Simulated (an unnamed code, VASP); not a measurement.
SiNi3: VASP beside the unnamed code

```
Ni Si
1.0
    -3.53719    3.47742    3.47732
     3.53724   -3.57876    3.57871
     3.53717    3.57874   -3.57866
Ni Si
12 4
Direct
  0.99650 0.49972 0.49513
  0.49349 0.00145 0.49041
  0.97106 0.97940 0.99009
  0.99651 0.24647 0.74842
  0.97111 0.74144 0.22807
  0.49345 0.24173 0.25010
  0.23677 0.99324 0.74191
  0.23678 0.49325 0.24192
  0.73866 0.74417 0.49286
  0.29134 0.29104 0.53971
  0.29132 0.75002 0.99869
  0.73865 0.24423 0.99284
  0.47969 0.46293 0.01515
  0.47969 0.76649 0.71161
  0.78197 0.50028 0.74894
  0.78194 0.03140 0.28008
```

Alike in both runs: functional PBE; k mesh 3 × 3 × 3; occupations gaussian, width 0.1 eV; no spin polarisation.

The unnamed code relaxed the structure, and its values are those at the end. VASP's run is a single point on that final structure, the one shown.

|  | VASP | unnamed code |
| --- | --- | --- |
| version | VASP 6.6.1 | unnamed code |
| potentials or method | VASP PAW PBE potentials, release 64 (Ni, Si) | scalar-relativistic, plane waves, PAW |
| plane-wave cutoff (eV) | 520 | 420 |
| valence electrons in the cell | 136 | 232 |

|  | VASP | unnamed code | unnamed code less VASP |
| --- | --- | --- | --- |
| gap on the k mesh at the Fermi level (eV) | none | none | - |
| pressure (GPa) | 0.0 | 0.0 | -0.05 |
| rms of the force components (eV/Å) | 0.008 | 0.003 | -0.0048 |

A gap of «none» marks a metal or a gap that the smearing closes. The functional is the same, so the differences come from potentials, cutoffs and numerics. VASP's potentials hold 136 valence electrons a cell and the unnamed code's 232, so a difference there can come from the potentials and not from the codes.

The k mesh is coarse, so the values compare programs but aren't converged.

Cost of the runs:

|  | VASP | unnamed code |
| --- | --- | --- |
| wall time | not given | 111 s |
| run on | 1 core | 4 threads |
| processor | Intel Xeon 6975P-C (Granite Rapids) | Arm Neoverse V1 |
| launch command | `mpirun -np 1 vasp_std > vasp.out` | `dft run input.yaml --threads 4 --pin off --max-ram 9216MiB --backend cpu --events-out ev --progress --plain --runs-dir out` |

Each time is that of a single run on a host shared with other jobs, which can slow it. The unnamed code's time covers its whole relaxation, of 7 steps. The unnamed code was a development build. These times show the scale of the cost.
